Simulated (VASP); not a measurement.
# As (R-3m) in VASP: settings compared, part 3 of 3

VASP 6.6.1. Earlier steps stand in the parts before.

### 6 Single point, LDA

This run uses another cell than the first one, of 21.10 Å³/atom, 0.980 times its volume.

INCAR reads:

```
SYSTEM = As
PREC = Accurate
ENCUT = 600
EDIFF = 1E-6
ISMEAR = -1
SIGMA = 0.05
LREAL = .FALSE.
LASPH = .TRUE.
NELM = 120
ALGO = Normal
ISIF = 2
LWAVE = .FALSE.
LCHARG = .FALSE.
NBANDS = 22
GGA_COMPAT = .FALSE.
```

KPOINTS reads:

```
regular mesh
0
G
  9 9 9
  0 0 0
```

POSCAR reads:

```
As
1.0
    1.8681737204      1.0785906003      3.4904769752
   -1.8681737204      1.0785906003      3.4904769752
    0.0000000000     -2.1571812007      3.4904769752
As
2
Direct
    0.2260000000      0.2260000000      0.2260000000
    0.7740000000      0.7740000000      0.7740000000
```

Potentials or basis: VASP PAW LDA potentials, release 64 (As_d).

Started as:

```
$ cat potpaw_LDA.64/As_d/POTCAR > POTCAR
$ mpirun -np 1 vasp_std > vasp.out
```

OUTCAR:

```text
SYSTEM = As
   PREC = Accurate
   ENCUT = 600
   EDIFF = 1E-6
   ISMEAR = -1
   LREAL = .FALSE.
   LASPH = .TRUE.
   NELM = 120
   ISIF = 2

 ion  position               nearest neighbor table
   1  0.226  0.226  0.226-   2 2.49   2 2.49   2 2.49
   2  0.774  0.774  0.774-   1 2.49   1 2.49   1 2.49

  LATTYP: Found a trigonal (rhomboedric) cell.
 ALAT       =     4.1032743324
 COS(alpha) =     0.5854247172

  Lattice vectors:

 A1 = (   1.8681737204,   1.0785906003,   3.4904769752)
 A2 = (  -1.8681737204,   1.0785906003,   3.4904769752)
 A3 = (   0.0000000000,  -2.1571812007,   3.4904769752)

Analysis of symmetry for initial positions (statically):
=====================================================================
 Subroutine PRICEL returns:
 Original cell was already a primitive cell.

 Routine SETGRP: Setting up the symmetry group for a
 trigonal (rhombohedral) supercell.

 Subroutine GETGRP returns: Found 12 space group operations
 (whereof 12 operations were pure point group operations)
 out of a pool of 12 trial point group operations.

The static configuration has the point symmetry D_3d.

Analysis of symmetry for dynamics (positions and initial velocities):
=====================================================================
 Subroutine PRICEL returns:
 Original cell was already a primitive cell.

 Routine SETGRP: Setting up the symmetry group for a
 trigonal (rhombohedral) supercell.

 Subroutine GETGRP returns: Found 12 space group operations
 (whereof 12 operations were pure point group operations)
 out of a pool of 12 trial point group operations.

The dynamic configuration has the point symmetry D_3d.

 Subroutine INISYM returns: Found 12 space group operations
 (whereof 12 operations are pure point group operations),
 and found     1 'primitive' translations

----------------------------------------------------------------------------------------

                                     Primitive cell

  volume of cell :      42.1998

  direct lattice vectors                    reciprocal lattice vectors
     1.868173720  1.078590600  3.490476975     0.267641063  0.154522640  0.095497932
    -1.868173720  1.078590600  3.490476975    -0.267641063  0.154522640  0.095497932
     0.000000000 -2.157181201  3.490476975     0.000000000 -0.309045279  0.095497932

  length of vectors
     4.103274332  4.103274332  4.103274332     0.323463815  0.323463815  0.323463815

  position of ions in fractional coordinates (direct lattice)
     0.226000000  0.226000000  0.226000000
     0.774000000  0.774000000  0.774000000

  ion indices of the primitive-cell ions
   primitive index   ion index
                 1           1
                 2           2

----------------------------------------------------------------------------------------

 KPOINTS: regular mesh

Automatic generation of k-mesh.
 Grid dimensions read from file:
 generate k-points for:    9    9    9

 Generating k-lattice:

  Cartesian coordinates                     Fractional coordinates (reciprocal lattice)
     0.029737896  0.017169182  0.010610881     0.111111111  0.000000000  0.000000000
    -0.029737896  0.017169182  0.010610881     0.000000000  0.111111111  0.000000000
     0.000000000 -0.034338364  0.010610881     0.000000000  0.000000000  0.111111111

  Length of vectors
     0.035940424  0.035940424  0.035940424

  Shift w.r.t. Gamma in fractional coordinates (k-lattice)
     0.000000000  0.000000000  0.000000000

 Subroutine IBZKPT returns following result:
 ===========================================

 Found     85 irreducible k-points:

 Following reciprocal coordinates:
            Coordinates               Weight
  0.000000  0.000000  0.000000      1.000000
  0.111111  0.000000  0.000000      6.000000
  0.222222  0.000000  0.000000      6.000000
  0.333333 -0.000000 -0.000000      6.000000
  0.444444  0.000000  0.000000      6.000000
  0.111111  0.111111  0.000000      6.000000
[... 16 lines left out ...]
 -0.333333  0.333333  0.000000      6.000000
  0.444444  0.444444  0.000000      6.000000
 [... further k-points ...]
   k-points           NKPTS =     85   k-points in BZ     NKDIM =     85   number of bands    NBANDS=     22
   number of dos      NEDOS =    301   number of ions     NIONS =      2
   total plane-waves  NPLWV =  46656
   dimension x,y,z NGX =    36 NGY =   36 NGZ =   36
   dimension x,y,z NGXF=    72 NGYF=   72 NGZF=   72
   ions per type =               2
   NGX,Y,Z   is equivalent  to a cutoff of  14.59, 14.59, 14.59 a.u.
   NGXF,Y,Z  is equivalent  to a cutoff of  29.17, 29.17, 29.17 a.u.
 SYSTEM =  As
   PREC   = accura    normal or accurate (medium, high low for compatibility)
   ISTART =      0    job   : 0-new  1-cont  2-samecut
   ICHARG =      2    charge: 1-file 2-atom 10-const
   ISPIN  =      1    spin polarized calculation?
   LNONCOLLINEAR =      F non collinear calculations
   LSORBIT =      F    spin-orbit coupling
   LASPH  =      T    aspherical Exc in radial PAW
   ENCUT  =  600.0 eV  44.10 Ry    6.64 a.u.   8.20  8.20  8.20*2*pi/ulx,y,z
   NELM   =    120;   NELMIN=  2; NELMDL= -5     # of ELM steps
   EDIFF  = 0.1E-05   stopping-criterion for ELM
   LREAL  =      F    real-space projection
   EDIFFG = 0.1E-04   stopping-criterion for IOM
   NSW    =      0    number of steps for IOM
   IBRION =     -1    ionic relax: 0-MD 1-quasi-New 2-CG
   NFREE  =      0    steps in history (QN), initial steepest desc. (CG)
   ISIF   =      2    stress and relaxation
   ISYM   =      2    0-nonsym 1-usesym 2-fastsym
   POTIM  = 0.5000    time-step for ionic-motion
   TEBEG  =    0.0;   TEEND  =   0.0 temperature during run
   PSTRESS=    0.0 pullay stress
   NELECT =      30.0000    total number of electrons
   NUPDOWN=      -1.0000    fix difference up-down
   EMIN   =  10.00;   EMAX   =-10.00  energy-range for DOS
   EFERMI =   0.00;   METHOD = LEGACY
   ISMEAR =    -1;   SIGMA  =   0.05  broadening in eV -4-tet -1-fermi 0-gaus
   EFERMI_NEDOS =   21; number of points for ismear=-14 and -15
   IALGO  =     38    algorithm
   IMIX   =      4    mixing-type and parameters
     AMIX     =   0.40;   BMIX     =  1.00
     AMIX_MAG =   1.60;   BMIX_MAG =  1.00
  volume/ion in A,a.u.               =      21.10       142.39
  Fermi-wavevector in a.u.,A,eV,Ry     =   1.461096  2.761070 29.045719  2.134800
  Thomas-Fermi vector in A             =   2.577468
   LORBIT       =      0    0 simple, 1 ext, 2 COOP (PROOUT), +10 PAW based schemes
   GGA     = CA    functional components
   LHFCALC =     F    Hartree Fock is set to
   AEXX    =    0.0000 exact exchange contribution
   IVDW    =     0    specifies the selected vdW correction
   LEPSILON=     F    determine dielectric tensor
   LRPA    =     F    only Hartree local field effects (RPA)
 non-spin polarized calculation
  energy-cutoff  :      600.00
  volume of cell :       42.20
 maximum number of plane-waves:      1433
 NGX is ok and might be reduce to    36
   NGX = 17   NGY = 17   NGZ = 17

 number of electron      29.9999999 magnetization

 Free energy of the ion-electron system (eV)
  ---------------------------------------------------
  ext. energy  EPLUGINS =         0.00000000
  ---------------------------------------------------
  free energy    TOTEN  =       -10.76650020 eV

  energy without entropy =      -10.76495955  energy(sigma->0) =      -10.76572987

 E-fermi :   3.9277     XC(G=0): -11.0854

 val. band max:        3.8894430971   @ k =   0.3333   0.2222   0.2222
 cond. band min:       3.9356719090   @ k =   0.4444   0.3333   0.3333
 fundamental gap:      0.0462288119
 Fermi energy:         3.9276975669

 k-point     1 :       0.0000    0.0000    0.0000
  band No.  band energies     occupation
      1     -32.4946      2.00000
      2     -32.4946      2.00000
      3     -32.4444      2.00000
      4     -32.4444      2.00000
      5     -32.4105      2.00000
      6     -32.3690      2.00000
[... 14 lines left out ...]
     21      11.3636      0.00000
     22      12.7533      0.00000

 k-point     2 :       0.1111    0.0000    0.0000
  band No.  band energies     occupation
      1     -32.4933      2.00000
      2     -32.4908      2.00000
      3     -32.4430      2.00000
      4     -32.4415      2.00000
      5     -32.4095      2.00000
      6     -32.3709      2.00000
[... 14 lines left out ...]
     21      10.7220      0.00000
     22      13.7492      0.00000
[... 523 lines left out ...]
     21      14.1884      0.00000
     22      16.7974      0.00000

 k-point    24 :       0.4444    0.4444    0.0000
  band No.  band energies     occupation
      1     -32.4922      2.00000
      2     -32.4525      2.00000
      3     -32.4302      2.00000
      4     -32.4090      2.00000
      5     -32.3974      2.00000
      6     -32.3964      2.00000
[... 14 lines left out ...]
     21      15.5197      0.00000
     22      16.8930      0.00000

 [... further k-points ...]
[... 5 lines left out ...]
  --------------------------------------------------------------------------------------
  -------------------------------------------------------------------------------------
  Total        0.2007316      0.2007316     -0.1055146      0.0000000      0.0000000      0.0000000
  in kB        7.6210784      7.6210784     -4.0060192      0.0000000      0.0000000      0.0000000
  external PRESSURE =       3.7453792 kB  Pullay stress =       0.0000000 kB

 VOLUME and BASIS-vectors are now :
 -----------------------------------------------------------------------------
  energy-cutoff  :      600.00
  volume of cell :       42.20
      direct lattice vectors                 reciprocal lattice vectors
     1.868173720  1.078590600  3.490476975     0.267641063  0.154522640  0.095497932
    -1.868173720  1.078590600  3.490476975    -0.267641063  0.154522640  0.095497932
     0.000000000 -2.157181201  3.490476975     0.000000000 -0.309045279  0.095497932

 POSITION                                       TOTAL-FORCE (eV/Angst)
 -----------------------------------------------------------------------------------
      0.00000     -0.00000      2.36654         0.000000     -0.000000      0.434771
      0.00000     -0.00000      8.10489         0.000000      0.000000     -0.434771
 -----------------------------------------------------------------------------------
    total drift:                               -0.000000      0.000000     -0.000000

  FREE ENERGIE OF THE ION-ELECTRON SYSTEM (eV)
  ---------------------------------------------------
  free  energy   TOTEN  =       -10.7665001964 eV

  energy  without entropy=      -10.7649595476  energy(sigma->0) =      -10.76572987
```

OSZICAR:

```text
N       E                     dE             d eps       ncg     rms          rms(c)
DAV:   1     0.208199511807E+03    0.20820E+03   -0.14179E+04  5050   0.709E+03
DAV:   2     0.200035350053E+02   -0.18820E+03   -0.17882E+03  3782   0.933E+02
DAV:   3    -0.932524187728E+01   -0.29329E+02   -0.28724E+02  4070   0.154E+02
DAV:   4    -0.107958622828E+02   -0.14706E+01   -0.14670E+01  4376   0.393E+01
DAV:   5    -0.108249736279E+02   -0.29111E-01   -0.29110E-01  4172   0.679E+00    0.437E+00
DAV:   6    -0.107863596338E+02    0.38614E-01   -0.14523E-02  4940   0.130E+00    0.256E+00
DAV:   7    -0.107663690194E+02    0.19991E-01   -0.18701E-02  5028   0.109E+00    0.825E-02
DAV:   8    -0.107664913596E+02   -0.12234E-03   -0.16111E-03  4322   0.473E-01    0.313E-02
DAV:   9    -0.107665007781E+02   -0.94185E-05   -0.55391E-05  4352   0.694E-02    0.806E-03
DAV:  10    -0.107665001964E+02    0.58165E-06   -0.49014E-06  4442   0.313E-02
   1 F= -.10766500E+02 E0= -.10765730E+02  d E =-.154065E-02
```

stdout:

```text
POSCAR found type information on POSCAR As
 POSCAR found :  1 types and       2 ions
 scaLAPACK will be used
 LDA part: xc-table for (Slater(with rela. corr.)+CA(PZ))
 , standard interpolation
 POSCAR, INCAR and KPOINTS ok, starting setup
 FFT: planning ... GRIDC
 FFT: planning ... GRID_SOFT
 FFT: planning ... GRID
 WAVECAR not read
 entering main loop
```

It took 56 s on 1 thread of Intel Xeon Platinum 8559C (Emerald Rapids), shared host; peak memory 0.21 GiB.

Results:

- Free energy: -10.7665 eV
- Pressure: 0.4 GPa
- Largest force: 0.435 eV/Å
- Band gap on the k mesh: zero (band 15 reaches 3.94 eV, above the bottom of band 16 at 3.83 eV)

Forces in eV/Å, atoms in the order of the input:
```
As   0.000  0.000  0.435
As   0.000  0.000 -0.435
```

Levels at points of the mesh, in eV from the Fermi level:
```tsv
k point	band 11	band 12	band 13	band 14	band 15	band 16	band 17	band 18	band 19	band 20
(0.00, 0.00, 0.00)	-15.25	-5.76	-2.53	-2.06	-2.06	1.58	2.92	2.92	6.93	6.93
```

### 7 The runs side by side

| level | potentials or basis | cell | smearing | gap on the mesh (eV) | pressure (GPa) | largest force (eV/Å) |
| --- | --- | --- | --- | --- | --- | --- |
| PBE | VASP PAW PBE potentials, release 64 (As_d) | a = 4.131 Å, angles 54.2°, 2 atoms | gaussian 0.03 eV | none | 3.8 | 0.45 |
| PBE | VASP PAW PBE potentials, release 64 (As_d) | a = 4.185 Å, angles 54.2°, 2 atoms | fermi-dirac 0.05 eV | none | 0.8 | 0.18 |
| PBE | VASP PAW PBE potentials, release 64 (As_d) | a = 4.131 Å, angles 54.2°, 2 atoms | gaussian 0.027 eV | none | 3.8 | 0.45 |
| revPBE+D3(BJ) | VASP PAW PBE potentials, release 64 (As_d) | a = 3.940 Å, angles 57.0°, 2 atoms | fermi-dirac 0.05 eV | - | 0.1 | - |
| LDA | VASP PAW LDA potentials, release 64 (As_d) | a = 4.103 Å, angles 54.2°, 2 atoms | fermi-dirac 0.05 eV | none | 0.4 | 0.43 |

Alike in all rows: task single point; no spin polarisation; k mesh 9 × 9 × 9; cutoff (eV) 600.

Caveats: the PAW data sets were made with another functional, which shifts forces and pressure a little (some runs); pairwise dispersion overbinds metals, which lowers pressure and volume (some runs).

Absolute energies hang on the potentials; compare differences alone.
